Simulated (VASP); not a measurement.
# HgTe in VASP: notebook, part 2 of 2

VASP 6.6.1.

**3. Single point, PBE**

This run uses another cell than the first one, of 28.93 Å³/atom, 1.005 times its volume.

INCAR

```
PREC     = Accurate       # precision mode
ENCUT    = 520            # plane-wave cutoff, eV
EDIFF    = 1E-7           # SCF threshold, eV
ISMEAR   = -1             # smearing method
SIGMA    = 0.05           # smearing width, eV
LREAL    = F              # projectors in reciprocal space
LASPH    = T              # aspherical terms in the spheres
NELM     = 80             # most SCF steps
ALGO     = Normal         # electronic algorithm
ISIF     = 2              # what is computed and relaxed
LWAVE    = F              # write WAVECAR
LCHARG   = F              # write CHGCAR
GGA      = PE             # functional
NBANDS   = 16             # bands
```

KPOINTS

```
Automatic mesh
0
Gamma
  7 7 5
```

POSCAR

```
HgTe
1.0
   -3.0456030000      3.0456030000      1.5594100000
    3.0456030000     -3.0456030000      1.5594100000
    3.0456030000      3.0456030000     -1.5594100000
Hg Te
1 1
Direct
    0.7586440000      0.2543250000      0.5043020000
   -0.0049470000     -0.0030370000     -0.0017520000
```

Potentials or basis: VASP PAW PBE potentials, release 64 (Hg, Te).

The run is started by

```console
> cat potpaw_PBE.64/Hg/POTCAR potpaw_PBE.64/Te/POTCAR > POTCAR
> mpirun -np 1 vasp_std > vasp.out
```

OUTCAR:

```text
PREC = Accurate
   ENCUT = 520
   EDIFF = 1E-7
   ISMEAR = -1
   LREAL = F
   LASPH = T
   NELM = 80
   ISIF = 2
   GGA = PE

 ion  position               nearest neighbor table
   1  0.759  0.254  0.504-   2 3.11   2 3.14   2 3.14   2 3.19
   2  0.995  0.997  0.998-   1 3.11   1 3.14   1 3.14   1 3.19

  LATTYP: Found a body centered tetragonal cell.
 ALAT       =     6.0912060000
 C/A-ratio  =     0.5120201156

  Lattice vectors:

 A1 = (  -3.0456030000,   3.0456030000,   1.5594100000)
[... 212 lines left out ...]
      5      -1.6800      2.00000
      6      -1.6778      2.00000
[... 433 lines left out ...]
      3      -2.3573      2.00000
      4      -2.2378      2.00000
      5      -1.8194      2.00000
      6      -1.7660      2.00000
[... 8 lines left out ...]
     15      15.2816      0.00000
     16      15.7275      0.00000

 [... further k-points ...]
[... 5 lines left out ...]
  --------------------------------------------------------------------------------------
  -------------------------------------------------------------------------------------
  Total        0.2342243      0.3074331     -0.7017703      0.0331792      0.0044630      0.0115315
  in kB        6.4859799      8.5132299    -19.4329466      0.9187754      0.1235859      0.3193223
  external PRESSURE =      -1.4779123 kB  Pullay stress =       0.0000000 kB

 VOLUME and BASIS-vectors are now :
 -----------------------------------------------------------------------------
  energy-cutoff  :      520.00
  volume of cell :       57.86
      direct lattice vectors                 reciprocal lattice vectors
    -3.045603000  3.045603000  1.559410000     0.000000000  0.164171102  0.320634086
     3.045603000 -3.045603000  1.559410000     0.164171102  0.000000000  0.320634086
     3.045603000  3.045603000 -1.559410000     0.164171102  0.164171102  0.000000000

 POSITION                                       TOTAL-FORCE (eV/Angst)
 -----------------------------------------------------------------------------------
     -0.00005      3.07186      0.79322        -0.000846     -0.070829     -0.000352
      3.04608      3.03445      1.54969         0.000846      0.070829      0.000352
 -----------------------------------------------------------------------------------
    total drift:                               -0.000000     -0.000130      0.000011

  FREE ENERGIE OF THE ION-ELECTRON SYSTEM (eV)
  ---------------------------------------------------
  free  energy   TOTEN  =        -3.2924748014 eV

  energy  without entropy=       -3.2855777907  energy(sigma->0) =       -3.28902630
```

OSZICAR:

```text
N       E                     dE             d eps       ncg     rms          rms(c)
DAV:   1     0.990326650849E+02    0.99033E+02   -0.77844E+03  3944   0.965E+02
DAV:   2    -0.439394252406E+00   -0.99472E+02   -0.92521E+02  4680   0.229E+02
DAV:   3    -0.338570419603E+01   -0.29463E+01   -0.29374E+01  4832   0.394E+01
DAV:   4    -0.339891791603E+01   -0.13214E-01   -0.13213E-01  4872   0.284E+00
DAV:   5    -0.339907810170E+01   -0.16019E-03   -0.16019E-03  5048   0.315E-01    0.674E+00
DAV:   6    -0.329702171514E+01    0.10206E+00   -0.20465E-01  4536   0.563E+00    0.469E+00
DAV:   7    -0.329270513155E+01    0.43166E-02   -0.41298E-02  4752   0.147E+00    0.144E+00
DAV:   8    -0.329242314376E+01    0.28199E-03   -0.57154E-03  4408   0.851E-01    0.149E-01
DAV:   9    -0.329245003886E+01   -0.26895E-04   -0.32813E-04  5152   0.166E-01    0.510E-02
DAV:  10    -0.329247015071E+01   -0.20112E-04   -0.31711E-05  4688   0.419E-02    0.274E-02
DAV:  11    -0.329247513980E+01   -0.49891E-05   -0.79533E-06  4944   0.243E-02    0.857E-03
DAV:  12    -0.329247494248E+01    0.19732E-06   -0.69439E-07  4408   0.742E-03    0.389E-03
DAV:  13    -0.329247483141E+01    0.11107E-06   -0.73713E-08  2808   0.176E-03    0.625E-04
DAV:  14    -0.329247480137E+01    0.30041E-07   -0.92417E-09  2176   0.852E-04
   1 F= -.32924748E+01 E0= -.32890263E+01  d E =-.689701E-02
```

stdout:

```text
POSCAR found type information on POSCAR HgTe
 POSCAR found :  2 types and       2 ions
 scaLAPACK will be used
 LDA part: xc-table for (Slater+PW92), standard interpolation
 -----------------------------------------------------------------------------
|                                                                             |
|           W    W    AA    RRRRR   N    N  II  N    N   GGGG   !!!           |
|           W    W   A  A   R    R  NN   N  II  NN   N  G    G  !!!           |
|           W    W  A    A  R    R  N N  N  II  N N  N  G       !!!           |
|           W WW W  AAAAAA  RRRRR   N  N N  II  N  N N  G  GGG   !            |
|           WW  WW  A    A  R   R   N   NN  II  N   NN  G    G                |
|           W    W  A    A  R    R  N    N  II  N    N   GGGG   !!!           |
|                                                                             |
|     Your reciprocal lattice and k-lattice belong to different lattice       |
|     classes:                                                                |
|                                                                             |
|        The reciprocal lattice is body-centered tetragonal,                  |
|        whereas your k-lattice is base-centered monoclinic.                  |
|                                                                             |
|     Results are often still useful ...                                      |
|                                                                             |
 -----------------------------------------------------------------------------

 POSCAR, INCAR and KPOINTS ok, starting setup
 FFT: planning ... GRIDC
 FFT: planning ... GRID_SOFT
 FFT: planning ... GRID
 WAVECAR not read
 entering main loop
```

Wall time 96 s (1 thread of Intel Xeon Platinum 8259CL at 2.50GHz (Skylake/Cascade Lake), shared host); peak memory 0.28 GiB.

What came out:

- Free energy: -3.2925 eV
- Pressure: -0.1 GPa
- Largest force: 0.071 eV/Å
- Band gap on the k mesh: zero (band 9 reaches 5.52 eV, above the bottom of band 10 at 2.61 eV)

Forces in eV/Å, atoms in the order of the input:
```
Hg  -0.001 -0.071  0.000
Te   0.001  0.071  0.000
```

Stress tensor (GPa, compression positive):
```
 0.65  0.09  0.03
 0.09  0.85  0.01
 0.03  0.01 -1.94
```

Caveat: spin-orbit coupling is left out, which moves the levels of the heavy elements.
